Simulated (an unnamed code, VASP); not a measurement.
One calculation of Te, two programs

```
Te
1.0
     4.45400    0.00000    0.00000
    -2.22700    3.85728    0.00000
     0.00000    0.00000    5.92400
Te
3
Direct
  0.26900 0.00000 0.33333
  0.00000 0.26900 0.66667
  0.73100 0.73100 0.00000
```

Alike in both runs: task relaxation of cell and atoms; functional revPBE; k mesh 5 × 5 × 3; occupations fermi-dirac, width 0.05 eV; no spin polarisation.

```csv
,VASP,unnamed code
version,VASP 6.6.1,unnamed code
potentials or method,"VASP PAW PBE potentials, release 64 (Te)","plane waves (420 eV) with PAW, scalar-relativistic"
plane-wave cutoff (eV),600,420
valence electrons in the cell,18,48
```

```csv
,VASP,unnamed code,unnamed code less VASP
relaxed volume (Å³/atom),38.17,38.36,+0.199
relaxed length of the cell vector where the two differ most in proportion (Å),4.734,4.747,+0.0129
```

VASP's potentials were made for PBE, not for revPBE. VASP's potentials hold 18 valence electrons a cell and the unnamed code's 48, so a difference there can come from the potentials and not from the codes.

Neither program's run includes spin-orbit coupling.
